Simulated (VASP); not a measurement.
PtSe2, 3 atoms in the cell. It takes space group P-3m1 (No. 164, trigonal). The conventional cell has a = 3.729 Å, b = 3.729 Å, c = 5.277 Å, α = 90.00°, β = 90.00°, γ = 120.00°. Within 3.3 Å of Pt (site symmetry -3m) lie 6 Se at 2.51 Å. Se (site symmetry 3m) has 3 Pt at 2.51 Å and 6 Se at 3.37 to 3.44 Å within 3.5 Å. 

| Property | Result |
| --- | --- |
| Program | VASP 6.6.1 |
| Task | single point |
| Functional | r2SCAN |
| Potentials or basis | VASP PAW PBE potentials, release 64 (Pt, Se) |
| Cutoff | 550 eV |
| k mesh | 6 × 6 × 4 |
| Occupations | fermi-dirac, width 0.02 eV |
| Spin | no spin polarisation |
| Dipole correction | no |
| Further INCAR settings | ALGO = Normal; EDIFF = 1e-06; NBANDS = 18 |

Potentials or basis: VASP PAW PBE potentials, release 64 (Pt, Se).

Run with:

```bash
$ cat potpaw_PBE.64/Pt/POTCAR potpaw_PBE.64/Se/POTCAR > POTCAR
$ cp INCAR.step1 INCAR
$ mpirun -np 1 vasp_std > vasp.out
$ cp INCAR.step2 INCAR
$ mpirun -np 1 vasp_std > vasp.out
```

Hardware: 1 thread of Intel Xeon 8481C (shared host).

How long does it take, and how much memory?

Run time: 67 s on 1 thread of Intel Xeon 8481C, with other jobs on the host, peak memory 0.21 GiB. Counts: k points 24.
